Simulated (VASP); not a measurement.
# C (Im-3m) in VASP: a series of runs, part 2 of 2

VASP 6.6.1. Earlier steps stand in the parts before.

**3. Electric field gradients, LDA**

INCAR reads:

```
PREC = Accurate
ENCUT = 520
EDIFF = 1E-8
ISMEAR = -1
SIGMA = 0.03
LREAL = False
LASPH = True
NELM = 120
ALGO = Normal
ISIF = 2
LWAVE = False
LCHARG = False
LEFG = True
NBANDS = 8
GGA_COMPAT = False
```

KPOINTS reads:

```
regular mesh
0
Gamma
  16 16 16
```

POSCAR reads:

```
C
1.0
   -1.1840853012      1.1840853012      1.1840853012
    1.1840853012     -1.1840853012      1.1840853012
    1.1840853012      1.1840853012     -1.1840853012
C
1
Direct
    0.0000000000      0.0000000000      0.0000000000
```

Potentials or basis: VASP PAW LDA potentials, release 64 (C).

Started as:

```sh
$ cat potpaw_LDA.64/C/POTCAR > POTCAR
$ mpirun -np 1 vasp_std > vasp.out
```

OUTCAR:

```text
PREC = Accurate
   ENCUT = 520
   EDIFF = 1E-8
   ISMEAR = -1
   LREAL = False
   LASPH = True
   NELM = 120
   ISIF = 2

 ion  position               nearest neighbor table
   1  0.000  0.000  0.000-

  LATTYP: Found a body centered cubic cell.
 ALAT       =     2.3681706024

  Lattice vectors:

 A1 = (  -1.1840853012,   1.1840853012,   1.1840853012)
 A2 = (   1.1840853012,  -1.1840853012,   1.1840853012)
 A3 = (   1.1840853012,   1.1840853012,  -1.1840853012)

Analysis of symmetry for initial positions (statically):
=====================================================================
 Subroutine PRICEL returns:
 Original cell was already a primitive cell.

 Routine SETGRP: Setting up the symmetry group for a
 body centered cubic supercell.

 Subroutine GETGRP returns: Found 48 space group operations
 (whereof 48 operations were pure point group operations)
 out of a pool of 48 trial point group operations.

The static configuration has the point symmetry O_h .

Analysis of symmetry for dynamics (positions and initial velocities):
=====================================================================
 Subroutine PRICEL returns:
 Original cell was already a primitive cell.

 Routine SETGRP: Setting up the symmetry group for a
 body centered cubic supercell.

 Subroutine GETGRP returns: Found 48 space group operations
 (whereof 48 operations were pure point group operations)
 out of a pool of 48 trial point group operations.

The dynamic configuration has the point symmetry O_h .

[... 151 lines left out ...]
  band No.  band energies     occupation
      1     -10.9618      2.00000
      2      17.6031      0.00000
      3      17.6031      0.00000
      4      17.6031      0.00000
      5      42.0087      0.00000
      6      42.0087      0.00000
      7      42.0087      0.00000
      8      44.3573      0.00000
[... 243 lines left out ...]
 k-point    24 :       0.2500    0.1875    0.0000
  band No.  band energies     occupation
      1      -4.5708      2.00000
      2       7.7900      2.00000
      3      10.2868      0.00000
      4      15.2440      0.00000
      5      32.8774      0.00000
      6      33.6344      0.00000
      7      41.9170      0.00000
      8      45.1189      0.00000

 [... further k-points ...]

------------------------ aborting loop because EDIFF is reached ----------------------------------------

  FORCE on cell =-STRESS in cart. coord.  units (eV):
  Direction    XX          YY          ZZ          XY          YZ          ZX
  --------------------------------------------------------------------------------------
  -------------------------------------------------------------------------------------
  Total       -0.4541475     -0.4541475     -0.4541475      0.0000000      0.0000000      0.0000000
  in kB     -109.5717347   -109.5717347   -109.5717347      0.0000000      0.0000000      0.0000000
  external PRESSURE =    -109.5717347 kB  Pullay stress =       0.0000000 kB

 VOLUME and BASIS-vectors are now :
 -----------------------------------------------------------------------------
  energy-cutoff  :      520.00
  volume of cell :        6.64
      direct lattice vectors                 reciprocal lattice vectors
    -1.184085301  1.184085301  1.184085301     0.000000000  0.422266875  0.422266875
     1.184085301 -1.184085301  1.184085301     0.422266875  0.000000000  0.422266875
     1.184085301  1.184085301 -1.184085301     0.422266875  0.422266875  0.000000000

 POSITION                                       TOTAL-FORCE (eV/Angst)
 -----------------------------------------------------------------------------------
      0.00000      0.00000      0.00000         0.000000     -0.000000      0.000000
 -----------------------------------------------------------------------------------
    total drift:                                0.000000      0.000000      0.000000

  FREE ENERGIE OF THE ION-ELECTRON SYSTEM (eV)
  ---------------------------------------------------
  free  energy   TOTEN  =        -5.7674183640 eV

  energy  without entropy=       -5.7660634439  energy(sigma->0) =       -5.76674090

 Electric field gradients (V/A^2)
---------------------------------------------------------------------
 ion       V_xx      V_yy      V_zz      V_xy      V_xz      V_yz
---------------------------------------------------------------------
   1      -0.000    -0.000    -0.000    -0.000    -0.000    -0.000
---------------------------------------------------------------------

 Electric field gradients after diagonalization (V/A^2)
 (convention: |V_zz| > |V_xx| > |V_yy|)
----------------------------------------------------------------------
 ion       V_xx      V_yy      V_zz     asymmetry (V_yy - V_xx)/ V_zz
----------------------------------------------------------------------
   1       0.000     0.000    -0.000       0.000
----------------------------------------------------------------------

           NMR quadrupolar parameters

 Cq : quadrupolar parameter    Cq=e*Q*V_zz/h
 eta: asymmetry parameters     (V_yy - V_xx)/ V_zz
 Q  : nuclear electric quadrupole moment in mb (millibarn)
----------------------------------------------------------------------
 ion       Cq(MHz)       eta       Q (mb)
----------------------------------------------------------------------
   1      -0.000       0.000       1.000
----------------------------------------------------------------------
```

OSZICAR:

```text
N       E                     dE             d eps       ncg     rms          rms(c)
DAV:   1    -0.406479186924E+01   -0.40648E+01   -0.24637E+03  2496   0.490E+02
DAV:   2    -0.576056118102E+01   -0.16958E+01   -0.15870E+01  3072   0.293E+01
DAV:   3    -0.576606441295E+01   -0.55032E-02   -0.55022E-02  2560   0.181E+00
DAV:   4    -0.576606586774E+01   -0.14548E-05   -0.14545E-05  3384   0.291E-02
DAV:   5    -0.576606586779E+01   -0.52921E-10   -0.21645E-09  2584   0.204E-04    0.981E-01
DAV:   6    -0.576682953641E+01   -0.76367E-03   -0.37991E-04  2560   0.121E-01    0.573E-01
DAV:   7    -0.576742178033E+01   -0.59224E-03   -0.66675E-04  2624   0.167E-01    0.345E-02
DAV:   8    -0.576741836011E+01    0.34202E-05   -0.22670E-05  2472   0.310E-02    0.551E-03
DAV:   9    -0.576741837300E+01   -0.12885E-07   -0.83814E-08  2832   0.279E-03    0.313E-03
DAV:  10    -0.576741836402E+01    0.89852E-08   -0.13014E-08  2496   0.790E-04
   1 F= -.57674184E+01 E0= -.57667409E+01  d E =-.135492E-02
```

It took 3.5 s on 1 thread of Intel Xeon 8481C, shared host; peak memory 0.11 GiB.

What came out:

- Free energy: -5.7674 eV
- Pressure: -11.0 GPa
- Band gap on the k mesh: zero (bands 2 and 3 overlap by 13.95 eV)
- Largest electric field gradient by atom: under 0.05 V/Å² on every atom

Levels at points of the mesh, in eV from the Fermi level:
| k point | band 1 | band 2 | band 3 | band 4 | band 5 | band 6 |
| --- | --- | --- | --- | --- | --- | --- |
| (0.00, 0.00, 0.00) | -19.55 | 9.02 | 9.02 | 9.02 | 33.42 | 33.42 |
| (0.50, 0.00, 0.00) | -8.91 | -8.40 | 4.39 | 7.62 | 21.83 | 22.92 |
| (0.50, 0.50, 0.50) | -1.58 | -1.58 | -1.58 | 0.95 | 11.97 | 11.97 |

Caveat: the cell stands under tension.

**4. Electric field gradients, r2SCAN**

POSCAR is that of step 3.

INCAR.step1 reads:

```
SYSTEM = C
ALGO     = Normal         ! electronic algorithm
EDIFF    = 1E-5           ! SCF threshold, eV
ENCUT    = 580            ! plane-wave cutoff, eV
GGA      = PE             ! functional
GGA_COMPAT= .False.      
ISMEAR   = -1             ! smearing method
LASPH    = .True.         ! aspherical terms in the spheres
LCHARG   = .False.        ! write CHGCAR
LREAL    = .False.        ! projectors in reciprocal space
LWAVE    = .True.         ! write WAVECAR
NBANDS   = 8              ! bands
NELM     = 120            ! most SCF steps
PREC     = Accurate       ! precision mode
SIGMA    = 0.03           ! smearing width, eV
```

INCAR.step2 reads:

```
SYSTEM = C
ALGO     = Normal         ! electronic algorithm
EDIFF    = 1E-8           ! SCF threshold, eV
ENCUT    = 580            ! plane-wave cutoff, eV
GGA_COMPAT= .False.      
ISIF     = 2              ! what is computed and relaxed
ISMEAR   = -1             ! smearing method
ISTART   = 1            
LASPH    = .True.         ! aspherical terms in the spheres
LCHARG   = .False.        ! write CHGCAR
LEFG     = .True.       
LMIXTAU  = .True.       
LREAL    = .False.        ! projectors in reciprocal space
LWAVE    = .False.        ! write WAVECAR
METAGGA  = R2SCAN         ! meta-GGA
NBANDS   = 8              ! bands
NELM     = 120            ! most SCF steps
PREC     = Accurate       ! precision mode
SIGMA    = 0.03           ! smearing width, eV
```

KPOINTS reads:

```
k-points
0
Gamma
  16 16 16
  0 0 0
```

Potentials or basis: VASP PAW PBE potentials, release 64 (C).

Started as:

```sh
$ cat potpaw_PBE.64/C/POTCAR > POTCAR
$ cp INCAR.step1 INCAR
$ mpirun -np 1 vasp_std > vasp.out
$ cp INCAR.step2 INCAR
$ mpirun -np 1 vasp_std > vasp.out
```

OUTCAR:

```text
SYSTEM = C
   EDIFF = 1E-8
   ENCUT = 580
   ISIF = 2
   ISMEAR = -1
   ISTART = 1
   LASPH = .True.
   LREAL = .False.
   METAGGA = R2SCAN
   NELM = 120
   PREC = Accurate

 ion  position               nearest neighbor table
   1  0.000  0.000  0.000-

  LATTYP: Found a body centered cubic cell.
 ALAT       =     2.3681706024

  Lattice vectors:

[... 470 lines left out ...]
 -----------------------------------------------------------------------------------
    total drift:                                0.000000     -0.000000     -0.000000

  FREE ENERGIE OF THE ION-ELECTRON SYSTEM (eV)
  ---------------------------------------------------
  free  energy   TOTEN  =        -5.3282278780 eV

  energy  without entropy=       -5.3267438805  energy(sigma->0) =       -5.32748588

 Electric field gradients (V/A^2)
---------------------------------------------------------------------
 ion       V_xx      V_yy      V_zz      V_xy      V_xz      V_yz
---------------------------------------------------------------------
   1      -0.000     0.000     0.000     0.000     0.000     0.000
---------------------------------------------------------------------

 Electric field gradients after diagonalization (V/A^2)
 (convention: |V_zz| > |V_xx| > |V_yy|)
----------------------------------------------------------------------
 ion       V_xx      V_yy      V_zz     asymmetry (V_yy - V_xx)/ V_zz
----------------------------------------------------------------------
   1      -0.000    -0.000     0.000       0.000
----------------------------------------------------------------------

           NMR quadrupolar parameters

 Cq : quadrupolar parameter    Cq=e*Q*V_zz/h
 eta: asymmetry parameters     (V_yy - V_xx)/ V_zz
 Q  : nuclear electric quadrupole moment in mb (millibarn)
----------------------------------------------------------------------
 ion       Cq(MHz)       eta       Q (mb)
----------------------------------------------------------------------
   1       0.000       0.000       1.000
----------------------------------------------------------------------
```

Wall time 22 s (1 thread of Intel Xeon 8481C, shared host); peak memory 0.11 GiB.

Results:

| Quantity | Value |
| --- | --- |
| Free energy | -5.3282 eV |
| Pressure | 3.3 GPa |
| Band gap on the k mesh | zero (bands 2 and 3 overlap by 14.98 eV) |
| Largest electric field gradient by atom | under 0.05 V/Å² on every atom |

Caveat: the cell stands under pressure; the PAW data sets were made with another functional, which shifts forces and pressure a little.

**5. The runs side by side**

```csv
level,potentials or basis,cutoff (eV),gap on the mesh (eV),pressure (GPa)
PBEsol,"VASP PAW PBE potentials, release 64 (C)",520,none,-7.3
LDA,"VASP PAW LDA potentials, release 64 (C)",520,none,-11.0
r2SCAN,"VASP PAW PBE potentials, release 64 (C)",580,none,3.3
```

Alike in all rows: task electric field gradients; no spin polarisation; cell as given; k mesh 16 × 16 × 16; smearing fermi-dirac 0.03 eV.

Caveats: the cell stands under tension (at least some runs); the PAW data sets were made with another functional, which shifts forces and pressure a little (at least some runs); the cell stands under pressure (at least some runs).

Total energies depend on the potentials used, so only differences within one code and one set of settings carry meaning.
